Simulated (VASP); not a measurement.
# Ru in VASP: notebook

The runs below take Ru through single point, with PBE.

Program: VASP 6.6.1. These are calculated values, not measurements. Logs are shortened: lines on timing, memory, paths and dates and some standing lists are left out, and cuts for length are marked.

## Step 1: The cell of the first run

The structure is monoclinic, space group C2/m (No. 12). The conventional cell has a = 6.680 Å, b = 3.857 Å, c = 3.857 Å, α = 90.00°, β = 125.26°, γ = 90.00°. Ru (site symmetry m) has 4 Ru at 2.30 to 2.43 Å within 3.0 Å.

## Step 2: Single point, PBE (atom 2 (Ru) moved by [0.056569, 0.056569, 0.0] A)

Contents of INCAR:

```
SYSTEM = Ru
PREC = Accurate ; ENCUT = 520
EDIFF = 1E-7 ; ISMEAR = -1
SIGMA = 0.03 ; LREAL = .FALSE.
LASPH = .TRUE. ; NELM = 80
ALGO = Normal ; ISIF = 2
LWAVE = .FALSE. ; LCHARG = .FALSE.
GGA = PE ; NBANDS = 21
```

Contents of KPOINTS:

```
regular mesh
0
G
  10 10 10
  0 0 0
```

Contents of POSCAR:

```
Ru
1.0
    0.0000000000      2.7269856412      2.7269856412
    2.7269856412      0.0000000000      2.7269856412
    2.7269856412      2.7269856412      0.0000000000
Ru
2
Direct
    0.0000000000      0.0000000000      0.0000000000
    0.2500000000      0.2500000000      0.2707441503
```

Potentials or basis: VASP PAW PBE potentials, release 64 (Ru_pv).

The run is started by

```
$ cat potpaw_PBE.64/Ru_pv/POTCAR > POTCAR
$ mpirun -np 1 vasp_std > vasp.out
```

OUTCAR:

```text
SYSTEM = Ru
   PREC = Accurate
   ENCUT = 520
   EDIFF = 1E-7
   ISMEAR = -1
   LREAL = .FALSE.
   LASPH = .TRUE.
   NELM = 80
   ISIF = 2
   GGA = PE

 ion  position               nearest neighbor table
   1  0.000  0.000  0.000-   2 2.30   2 2.36   2 2.36   2 2.43
   2  0.250  0.250  0.271-   1 2.30   1 2.36   1 2.36   1 2.43

  LATTYP: Found a face centered cubic cell.
 ALAT       =     5.4539712824

  Lattice vectors:

 A1 = (   0.0000000000,   2.7269856412,   2.7269856412)
 A2 = (   2.7269856412,   0.0000000000,   2.7269856412)
 A3 = (   2.7269856412,   2.7269856412,   0.0000000000)

Analysis of symmetry for initial positions (statically):
=====================================================================
 Subroutine PRICEL returns:
 Original cell was already a primitive cell.

 Routine SETGRP: Setting up the symmetry group for a
 face centered cubic supercell.

 Subroutine GETGRP returns: Found  4 space group operations
 (whereof  2 operations were pure point group operations)
 out of a pool of 48 trial point group operations.

The static configuration has the point symmetry C_1h.
 The point group associated with its full space group is C_2h.

Analysis of symmetry for dynamics (positions and initial velocities):
=====================================================================
 Subroutine PRICEL returns:
 Original cell was already a primitive cell.

 Routine SETGRP: Setting up the symmetry group for a
 face centered cubic supercell.

 Subroutine GETGRP returns: Found  4 space group operations
 (whereof  2 operations were pure point group operations)
 out of a pool of 48 trial point group operations.

The dynamic configuration has the point symmetry C_1h.
 The point group associated with its full space group is C_2h.

 Subroutine INISYM returns: Found  4 space group operations
 (whereof  2 operations are pure point group operations),
 and found     1 'primitive' translations

----------------------------------------------------------------------------------------

                                     Primitive cell

  volume of cell :      40.5582

  direct lattice vectors                    reciprocal lattice vectors
     0.000000000  2.726985641  2.726985641    -0.183352634  0.183352634  0.183352634
     2.726985641  0.000000000  2.726985641     0.183352634 -0.183352634  0.183352634
     2.726985641  2.726985641  0.000000000     0.183352634  0.183352634 -0.183352634

  length of vectors
     3.856540078  3.856540078  3.856540078     0.317576078  0.317576078  0.317576078

  position of ions in fractional coordinates (direct lattice)
     0.000000000  0.000000000  0.000000000
     0.250000000  0.250000000  0.270744150

  ion indices of the primitive-cell ions
   primitive index   ion index
                 1           1
                 2           2

----------------------------------------------------------------------------------------

 KPOINTS: regular mesh

Automatic generation of k-mesh.
 Grid dimensions read from file:
 generate k-points for:   10   10   10

 Generating k-lattice:

  Cartesian coordinates                     Fractional coordinates (reciprocal lattice)
    -0.018335263  0.018335263  0.018335263     0.100000000  0.000000000  0.000000000
     0.018335263 -0.018335263  0.018335263     0.000000000  0.100000000  0.000000000
     0.018335263  0.018335263 -0.018335263     0.000000000  0.000000000  0.100000000

  Length of vectors
     0.031757608  0.031757608  0.031757608

  Shift w.r.t. Gamma in fractional coordinates (k-lattice)
     0.000000000  0.000000000  0.000000000

 Subroutine IBZKPT returns following result:
 ===========================================

 Found    282 irreducible k-points:

 Following reciprocal coordinates:
            Coordinates               Weight
  0.000000  0.000000  0.000000      1.000000
  0.100000  0.000000  0.000000      4.000000
  0.000000  0.000000  0.100000      2.000000
  0.100000  0.100000  0.100000      2.000000
  0.200000  0.000000  0.000000      4.000000
  0.000000  0.000000  0.200000      2.000000
[... 16 lines left out ...]
  0.200000  0.100000  0.200000      4.000000
  0.100000 -0.100000 -0.100000      4.000000
 [... further k-points ...]
   k-points           NKPTS =    282   k-points in BZ     NKDIM =    282   number of bands    NBANDS=     21
   number of dos      NEDOS =    301   number of ions     NIONS =      2
   total plane-waves  NPLWV =  27000
   dimension x,y,z NGX =    30 NGY =   30 NGZ =   30
   dimension x,y,z NGXF=    60 NGYF=   60 NGZF=   60
   ions per type =               2
   NGX,Y,Z   is equivalent  to a cutoff of  12.93, 12.93, 12.93 a.u.
   NGXF,Y,Z  is equivalent  to a cutoff of  25.86, 25.86, 25.86 a.u.
 SYSTEM =  Ru
   PREC   = accura    normal or accurate (medium, high low for compatibility)
   ISTART =      0    job   : 0-new  1-cont  2-samecut
   ICHARG =      2    charge: 1-file 2-atom 10-const
   ISPIN  =      1    spin polarized calculation?
   LNONCOLLINEAR =      F non collinear calculations
   LSORBIT =      F    spin-orbit coupling
   LASPH  =      T    aspherical Exc in radial PAW
   ENCUT  =  520.0 eV  38.22 Ry    6.18 a.u.   7.17  7.17  7.17*2*pi/ulx,y,z
   NELM   =     80;   NELMIN=  2; NELMDL= -5     # of ELM steps
   EDIFF  = 0.1E-06   stopping-criterion for ELM
   LREAL  =      F    real-space projection
   EDIFFG = 0.1E-05   stopping-criterion for IOM
   NSW    =      0    number of steps for IOM
   IBRION =     -1    ionic relax: 0-MD 1-quasi-New 2-CG
   NFREE  =      0    steps in history (QN), initial steepest desc. (CG)
   ISIF   =      2    stress and relaxation
   ISYM   =      2    0-nonsym 1-usesym 2-fastsym
   POTIM  = 0.5000    time-step for ionic-motion
   TEBEG  =    0.0;   TEEND  =   0.0 temperature during run
   PSTRESS=    0.0 pullay stress
   NELECT =      28.0000    total number of electrons
   NUPDOWN=      -1.0000    fix difference up-down
   EMIN   =  10.00;   EMAX   =-10.00  energy-range for DOS
   EFERMI =   0.00;   METHOD = LEGACY
   ISMEAR =    -1;   SIGMA  =   0.03  broadening in eV -4-tet -1-fermi 0-gaus
   EFERMI_NEDOS =   21; number of points for ismear=-14 and -15
   IALGO  =     38    algorithm
   IMIX   =      4    mixing-type and parameters
     AMIX     =   0.40;   BMIX     =  1.00
     AMIX_MAG =   1.60;   BMIX_MAG =  1.00
  volume/ion in A,a.u.               =      20.28       136.85
  Fermi-wavevector in a.u.,A,eV,Ry     =   1.446887  2.734220 28.483557  2.093482
  Thomas-Fermi vector in A             =   2.564905
   LORBIT       =      0    0 simple, 1 ext, 2 COOP (PROOUT), +10 PAW based schemes
   GGA     = PE    functional components
   LHFCALC =     F    Hartree Fock is set to
   AEXX    =    0.0000 exact exchange contribution
   IVDW    =     0    specifies the selected vdW correction
   LEPSILON=     F    determine dielectric tensor
   LRPA    =     F    only Hartree local field effects (RPA)
 non-spin polarized calculation
  energy-cutoff  :      520.00
  volume of cell :       40.56
 maximum number of plane-waves:      1106
 NGX is ok and might be reduce to    30
   NGX = 15   NGY = 15   NGZ = 15

 number of electron      28.0000002 magnetization

 Free energy of the ion-electron system (eV)
  ---------------------------------------------------
  ext. energy  EPLUGINS =         0.00000000
  ---------------------------------------------------
  free energy    TOTEN  =       -16.05285121 eV

  energy without entropy =      -16.04614012  energy(sigma->0) =      -16.04949566

 E-fermi :   7.0055     XC(G=0): -11.3354

 val. band max:        7.0045055424   @ k =   0.5000   0.2000   0.1000
 cond. band min:       7.0056345584   @ k =   0.1000  -0.2000  -0.3000
 fundamental gap:      0.0011290160
 Fermi energy:         7.0055285230

 k-point     1 :       0.0000    0.0000    0.0000
  band No.  band energies     occupation
      1     -36.3251      2.00000
      2     -36.0969      2.00000
      3     -35.9259      2.00000
      4     -35.3010      2.00000
      5     -35.2362      2.00000
      6     -35.1624      2.00000
[... 13 lines left out ...]
     20      19.5645      0.00000
     21      19.7236      0.00000

 k-point     2 :       0.1000    0.0000    0.0000
  band No.  band energies     occupation
      1     -36.3299      2.00000
      2     -36.0993      2.00000
      3     -35.9374      2.00000
      4     -35.2923      2.00000
      5     -35.2341      2.00000
      6     -35.1545      2.00000
[... 13 lines left out ...]
     20      18.1338      0.00000
     21      19.4075      0.00000

 k-point     3 :       0.0000    0.0000    0.1000
  band No.  band energies     occupation
      1     -36.3186      2.00000
      2     -36.1104      2.00000
      3     -35.9407      2.00000
      4     -35.2868      2.00000
      5     -35.2219      2.00000
      6     -35.1685      2.00000
[... 13 lines left out ...]
     20      18.0881      0.00000
     21      19.3208      0.00000

 k-point     4 :       0.1000    0.1000    0.1000
  band No.  band energies     occupation
      1     -36.3313      2.00000
      2     -36.1045      2.00000
      3     -35.9305      2.00000
      4     -35.2981      2.00000
      5     -35.2284      2.00000
      6     -35.1550      2.00000
[... 13 lines left out ...]
     20      18.1064      0.00000
     21      19.5090      0.00000

 k-point     5 :       0.2000    0.0000    0.0000
  band No.  band energies     occupation
      1     -36.3432      2.00000
      2     -36.1033      2.00000
      3     -35.9669      2.00000
      4     -35.2733      2.00000
      5     -35.2275      2.00000
      6     -35.1328      2.00000
[... 13 lines left out ...]
     20      17.9475      0.00000
     21      18.3404      0.00000
[... 382 lines left out ...]
     20      17.9484      0.00000
     21      17.9591      0.00000

 k-point    22 :       0.1000    0.1000   -0.1000
  band No.  band energies     occupation
      1     -36.3024      2.00000
      2     -36.1540      2.00000
      3     -35.9548      2.00000
      4     -35.2877      2.00000
      5     -35.1757      2.00000
      6     -35.1709      2.00000
[... 13 lines left out ...]
     20      17.9459      0.00000
     21      17.9490      0.00000

 k-point    23 :       0.2000    0.1000    0.2000
  band No.  band energies     occupation
      1     -36.3464      2.00000
      2     -36.1157      2.00000
      3     -35.9446      2.00000
      4     -35.3041      2.00000
      5     -35.2040      2.00000
      6     -35.1332      2.00000
[... 13 lines left out ...]
     20      17.9457      0.00000
     21      18.1268      0.00000

 k-point    24 :       0.1000   -0.1000   -0.1000
  band No.  band energies     occupation
      1     -36.3441      2.00000
      2     -36.0939      2.00000
      3     -35.9700      2.00000
      4     -35.2849      2.00000
      5     -35.2243      2.00000
      6     -35.1293      2.00000
[... 13 lines left out ...]
     20      17.9455      0.00000
     21      17.9512      0.00000

 [... further k-points ...]

------------------------ aborting loop because EDIFF is reached ----------------------------------------

  FORCE on cell =-STRESS in cart. coord.  units (eV):
  Direction    XX          YY          ZZ          XY          YZ          ZX
  --------------------------------------------------------------------------------------
  -------------------------------------------------------------------------------------
  Total        0.1427264      0.1427264      0.2224230     -0.0169571     -0.7647951     -0.7647951
  in kB        5.6381464      5.6381464      8.7864149     -0.6698588    -30.2118364    -30.2118370
  external PRESSURE =       6.6875693 kB  Pullay stress =       0.0000000 kB

 VOLUME and BASIS-vectors are now :
 -----------------------------------------------------------------------------
  energy-cutoff  :      520.00
  volume of cell :       40.56
      direct lattice vectors                 reciprocal lattice vectors
     0.000000000  2.726985641  2.726985641    -0.183352634  0.183352634  0.183352634
     2.726985641  0.000000000  2.726985641     0.183352634 -0.183352634  0.183352634
     2.726985641  2.726985641  0.000000000     0.183352634  0.183352634 -0.183352634

 POSITION                                       TOTAL-FORCE (eV/Angst)
 -----------------------------------------------------------------------------------
      0.00000      0.00000      0.00000         0.740900      0.740900     -0.097143
      1.42006      1.42006      1.36349        -0.740900     -0.740900      0.097143
 -----------------------------------------------------------------------------------
    total drift:                                0.000019      0.000019      0.000006

  FREE ENERGIE OF THE ION-ELECTRON SYSTEM (eV)
  ---------------------------------------------------
  free  energy   TOTEN  =       -16.0528512072 eV

  energy  without entropy=      -16.0461401182  energy(sigma->0) =      -16.04949566
```

It took 6.6 min on 1 thread of Intel Xeon 8259CL, shared host; peak memory 0.31 GiB.

Results:

```yaml
Free_energy: -16.0529 eV
Pressure: 0.7 GPa
Largest_force: 1.052 eV/Å
Band_gap_on_the_k_mesh: zero (band 14 reaches 7.34 eV, above the bottom of band 15 at 6.53 eV)
```

Forces on the atoms (eV/Å):
```
Ru   0.741  0.741 -0.097
Ru  -0.741 -0.741  0.097
```

Levels at points of the mesh, in eV from the Fermi level:
```csv
k point,band 10,band 11,band 12,band 13,band 14,band 15,band 16,band 17,band 18,band 19
"(0.00, 0.00, 0.00)",-3.22,-3.15,-3.12,-0.57,-0.47,-0.31,1.83,1.86,10.94,10.94
"(0.50, 0.00, 0.00)",-3.35,-3.25,-3.11,-0.35,0.08,0.39,1.38,1.46,3.09,10.08
"(0.00, 0.00, 0.50)",-3.40,-3.30,-2.99,-0.31,0.08,0.27,1.67,1.69,3.27,10.28
"(0.50, 0.50, 0.50)",-3.24,-3.20,-3.13,-0.38,0.22,0.39,1.11,1.17,2.89,10.22
"(0.50, 0.50, 0.00)",-3.34,-1.37,-1.35,-1.25,-1.16,1.73,1.75,3.36,3.38,5.23
"(0.00, 0.50, 0.50)",-3.36,-1.49,-1.49,-1.24,-0.95,1.67,1.73,3.26,3.48,5.23
```

Caveat: the cell differs from its parent crystal (atom 2 (Ru) moved by [0.056569, 0.056569, 0.0] A); forces of over 1 eV/Å act on the atoms, so gaps and moduli don't describe the material at rest.

## Step 3: Single point, PBE (volume scaled by 0.9405)

Contents of INCAR:

```
SYSTEM = Ru
PREC = Accurate ; ENCUT = 520
EDIFF = 1E-7 ; ISMEAR = -1
SIGMA = 0.03 ; LREAL = .False.
LASPH = .True. ; NELM = 80
ALGO = Normal ; ISIF = 2
LWAVE = .False. ; LCHARG = .False.
GGA = PE ; NBANDS = 21
```

Contents of KPOINTS:

```
regular mesh
0
Gamma
  10 10 10
  0 0 0
```

Contents of POSCAR:

```
Ru
1.0
    0.0000000000      2.6717908066      2.6717908066
    2.6717908066      0.0000000000      2.6717908066
    2.6717908066      2.6717908066      0.0000000000
Ru
2
Direct
    0.0000000000      0.0000000000      0.0000000000
    0.2500000000      0.2500000000      0.2500000000
```

Potentials or basis: VASP PAW PBE potentials, release 64 (Ru_pv).

The run is started by

```
$ cat potpaw_PBE.64/Ru_pv/POTCAR > POTCAR
$ mpirun -np 1 vasp_std > vasp.out
```

OUTCAR:

```text
SYSTEM = Ru
   PREC = Accurate
   ENCUT = 520
   EDIFF = 1E-7
   ISMEAR = -1
   LREAL = .False.
   LASPH = .True.
   NELM = 80
   ISIF = 2
   GGA = PE

 ion  position               nearest neighbor table
   1  0.000  0.000  0.000-   2 2.31   2 2.31   2 2.31   2 2.31
   2  0.250  0.250  0.250-   1 2.31   1 2.31   1 2.31   1 2.31

  LATTYP: Found a face centered cubic cell.
 ALAT       =     5.3435816132

  Lattice vectors:

 A1 = (   0.0000000000,   2.6717908066,   2.6717908066)
[... 189 lines left out ...]
      3     -35.4830      2.00000
      4     -34.4498      2.00000
      5     -34.4498      2.00000
      6     -34.4498      2.00000
[... 565 lines left out ...]
     20      15.0317      0.00000
     21      18.6897      0.00000

 [... further k-points ...]
[... 5 lines left out ...]
  --------------------------------------------------------------------------------------
  -------------------------------------------------------------------------------------
  Total        2.8565271      2.8565271      2.8565271      0.0000000      0.0000000      0.0000000
  in kB      119.9807526    119.9807526    119.9807526      0.0000000      0.0000000      0.0000000
  external PRESSURE =     119.9807526 kB  Pullay stress =       0.0000000 kB

 VOLUME and BASIS-vectors are now :
 -----------------------------------------------------------------------------
  energy-cutoff  :      520.00
  volume of cell :       38.14
      direct lattice vectors                 reciprocal lattice vectors
     0.000000000  2.671790807  2.671790807    -0.187140400  0.187140400  0.187140400
     2.671790807  0.000000000  2.671790807     0.187140400 -0.187140400  0.187140400
     2.671790807  2.671790807  0.000000000     0.187140400  0.187140400 -0.187140400

 POSITION                                       TOTAL-FORCE (eV/Angst)
 -----------------------------------------------------------------------------------
      0.00000      0.00000      0.00000         0.000000      0.000000      0.000000
      1.33590      1.33590      1.33590        -0.000000     -0.000000     -0.000000
 -----------------------------------------------------------------------------------
    total drift:                                0.000000      0.000000      0.000000

  FREE ENERGIE OF THE ION-ELECTRON SYSTEM (eV)
  ---------------------------------------------------
  free  energy   TOTEN  =       -16.0082921396 eV

  energy  without entropy=      -16.0041821685  energy(sigma->0) =      -16.00623715
```

It took 53 s on 1 thread of Intel Xeon 8259CL, shared host; peak memory 0.17 GiB.

What came out:

```
Free energy            : -16.0083 eV
Pressure               : 12.0 GPa
Band gap on the k mesh : zero (band 14 reaches 8.34 eV, above the bottom of band 15 at 7.30 eV)
```

## Step 4: Single point, PBE (volume scaled by 0.98)

Contents of INCAR:

```
SYSTEM = Ru
PREC = Accurate
ENCUT = 520
EDIFF = 1E-6
ISMEAR = -1
SIGMA = 0.03
LREAL = .False.
LASPH = .True.
NELM = 60
ALGO = Normal
ISIF = 2
LWAVE = .False.
LCHARG = .False.
GGA = PE
NBANDS = 21
```

KPOINTS is that of step 3.

Contents of POSCAR:

```
Ru
1.0
    0.0000000000      2.7086831726      2.7086831726
    2.7086831726      0.0000000000      2.7086831726
    2.7086831726      2.7086831726      0.0000000000
Ru
2
Direct
    0.0000000000      0.0000000000      0.0000000000
    0.2500000000      0.2500000000      0.2500000000
```

The run is started by

```
$ cat potpaw_PBE.64/Ru_pv/POTCAR > POTCAR
$ mpirun -np 1 vasp_std > vasp.out
```

It took 48 s on 1 thread of Intel Xeon 8259CL, shared host; peak memory 0.17 GiB.

Results (log left out):

* Free energy: -16.0865 eV
* Pressure: 3.8 GPa
* Band gap on the k mesh: zero (band 14 reaches 7.77 eV, above the bottom of band 15 at 6.78 eV)

Levels at points of the mesh, in eV from the Fermi level:
| k point | band 11 | band 12 | band 13 | band 14 | band 15 | band 16 | band 17 | band 18 |
| --- | --- | --- | --- | --- | --- | --- | --- | --- |
| (0.00, 0.00, 0.00) | -3.26 | -3.26 | -0.48 | -0.48 | -0.48 | 1.90 | 1.90 | 10.89 |
| (0.50, 0.00, 0.00) | -3.52 | -3.24 | -0.39 | 0.23 | 0.23 | 1.44 | 1.44 | 3.13 |
| (0.50, 0.50, 0.00) | -1.39 | -1.39 | -1.30 | -1.30 | 1.73 | 1.73 | 3.42 | 3.42 |

(Continued in part 2 of 2.)
